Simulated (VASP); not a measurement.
InSb, 2 atoms in the cell. The structure is cubic, space group F-43m (No. 216). The conventional cell has a = 6.555 Å, b = 6.555 Å, c = 6.555 Å, α = 90.00°, β = 90.00°, γ = 90.00°. In (site symmetry -43m) has 4 Sb at 2.84 Å within 3.7 Å. Within 3.7 Å of Sb (site symmetry -43m) lie 4 In at 2.84 Å. 

* Program: VASP 6.6.1
* Task: single point
* Functional: r2SCAN
* Potentials or basis: VASP PAW PBE potentials, release 64 (In_d, Sb)
* Cutoff: 550 eV
* k mesh: 12 × 12 × 12
* Occupations: tetrahedron
* Spin: no spin polarisation
* Dipole correction: no
* Further INCAR settings: ALGO = Normal; EDIFF = 1e-06; NBANDS = 16

Potentials or basis: VASP PAW PBE potentials, release 64 (In_d, Sb).

Run with:

```sh
$ cat potpaw_PBE.64/In_d/POTCAR potpaw_PBE.64/Sb/POTCAR > POTCAR
$ cp INCAR.step1 INCAR
$ mpirun -np 1 vasp_std > vasp.out
$ cp INCAR.step2 INCAR
$ mpirun -np 1 vasp_std > vasp.out
```

Hardware: 1 thread of AMD EPYC 9755 128-Core Processor, on a shared host.

Estimate the wall time of this run.

It took 10 min on 1 thread of AMD EPYC 9755 128-Core Processor, with other jobs on the host, peak memory 0.24 GiB. Counts: k points 72.
